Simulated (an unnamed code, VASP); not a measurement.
## BN: VASP beside the unnamed code

```xyz
4
Lattice="2.5040 -0.0376 -0.0376 -1.2845 2.1873 -0.0137 -0.0999 -0.0999 6.6612" Properties=species:S:1:pos:R:3 pbc="T T T"
B    -0.0467    1.4207    1.6436
B     1.1662    0.6291    4.9663
N    -0.0966    1.3707    4.9742
N     1.2162    0.6791    1.6357
```

Change from the starting cell: equal xy, yz and zx shear strains of -3 %, crystal datasets.

Alike in both runs: task electric field gradients; functional PBEsol; k mesh 11 × 11 × 4; occupations fermi-dirac, width 0.02 eV; no spin polarisation.

|  | VASP | unnamed code |
| --- | --- | --- |
| version | VASP 6.6.1 | unnamed code |
| potentials or method | VASP PAW PBE potentials, release 64 (B, N), cutoff 520 eV | all-electron PAW with datasets made for the crystal, scalar-relativistic |

The unnamed code gave:

* gap on the k mesh at the Fermi level (eV): 4.13
* pressure (GPa): 0.6
* traceless stress, the component that is largest in VASP (GPa): 11.07
* rms of the force components (eV/Å): 0.226
* size of Vzz on the site where it differs most (V/Å²): 28.6

Estimate VASP's values.

gap on the k mesh at the Fermi level (eV): 4.12; pressure (GPa): 0.9; traceless stress, the component that is largest in VASP (GPa): 11.11; rms of the force components (eV/Å): 0.228; size of Vzz on the site where it differs most (V/Å²): 34.6.

VASP's potentials were made for PBE, not for PBEsol. Atom by atom the forces differ by 0.002 eV/Å (rms over components). The unnamed code ran all-electron here, and VASP with PAW potentials.

Cost of the runs:

|  | VASP | unnamed code |
| --- | --- | --- |
| wall time | not given | 27 s |
| run on | 1 core | 1 thread |
| processor | Intel Xeon Platinum 8488C (Sapphire Rapids) | Arm Neoverse V2 |
| launch command | `mpirun -np 1 vasp_std > vasp.out` | `dft run input.yaml --threads 1 --pin off --max-ram 6144MiB --backend cpu --events-out ev --progress --plain --runs-dir out` |

Each time is that of a single run on a host shared with other jobs, which can slow it. A run may also have computed things that aren't shown. The unnamed code was a development build. These times show the scale of the cost.
